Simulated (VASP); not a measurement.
An input for VASP 6.6.1 (GaSb):

INCAR

```
SYSTEM = GaSb
  METAGGA = R2SCAN
  ISMEAR = 0
  SIGMA = 0.03
  LWAVE = .FALSE.
  LCHARG = .FALSE.
  ISIF = 2
  ISYM = 0
  PREC = Normal
  LASPH = .TRUE.
  LREAL = Auto
  ALGO = Normal
  EDIFF = 1E-6
  NELM = 76
  GGA_COMPAT = .FALSE.
  ENCUT = 330
  EFERMI = MIDGAP
  LMIXTAU = .TRUE.
  ROPT = -0.00025 -0.00025
  KPAR = 7
```

KPOINTS

```
k-points
0
Gamma
  1 1 1
```

POSCAR

```
GaSb
1.0
   -5.5068680000      5.5068680000      3.1814140000
    5.5068680000     -5.5068680000      3.1814140000
    8.2603020000      8.2603020000     -4.7721210000
Sb Ga
12 12
Direct
   -0.0011750000     -0.0041850000     -0.0014280000
   -0.0081160000     -0.0082070000      0.3332760000
   -0.0004300000     -0.0002740000      0.6652860000
    0.0007200000      0.5034940000      0.0014600000
   -0.0027770000      0.4964240000      0.3317060000
   -0.0007780000      0.4991260000      0.6672220000
    0.5026840000      0.0071880000      0.0016660000
    0.5043170000      0.0051750000      0.3349900000
    0.5053670000      0.0022460000      0.6657750000
    0.5009400000      0.5047570000     -0.0011900000
    0.4905550000      0.4877220000      0.3333540000
    0.5049650000      0.5059850000      0.6668320000
    0.3738150000      0.1267050000      0.1693880000
    0.3764670000      0.1242570000      0.4992140000
    0.3772440000      0.1263240000      0.8339200000
    0.3718380000      0.6304580000      0.1687130000
    0.3770930000      0.6212590000      0.5019290000
    0.3743880000      0.6268100000      0.8363420000
    0.8706900000      0.1204070000      0.1634550000
    0.8673690000      0.1250120000      0.4922480000
    0.8764970000      0.1228850000      0.8337350000
    0.8735650000      0.6282080000      0.1683380000
    0.8776370000      0.6206380000      0.4990300000
    0.8734830000      0.6231580000      0.8348580000
```

Potentials or basis: VASP PAW PBE potentials, release 64 (Sb, Ga_d).

Run with:

```bash
$ cat potpaw_PBE.64/Sb/POTCAR potpaw_PBE.64/Ga_d/POTCAR > POTCAR
$ mpirun -np 8 vasp_std > vasp.out
```

What does the program do with it?

The run stopped without a result. It printed:

OUTCAR:

```text
M_divide: can not subdivide            8 nodes by           7
 M_divide: can not subdivide            8 nodes by           7
 M_divide: can not subdivide            8 nodes by           7
 M_divide: can not subdivide            8 nodes by           7
 M_divide: can not subdivide            8 nodes by           7
 M_divide: can not subdivide            8 nodes by           7
 M_divide: can not subdivide            8 nodes by           7
 M_divide: can not subdivide            8 nodes by           7
```

Timing: the r2SCAN single point behind this (24 atoms in its input) lasted 0.4 s of wall time on 8 MPI ranks of Intel Xeon Platinum 8259CL (Skylake/Cascade Lake). The host was shared with other jobs.
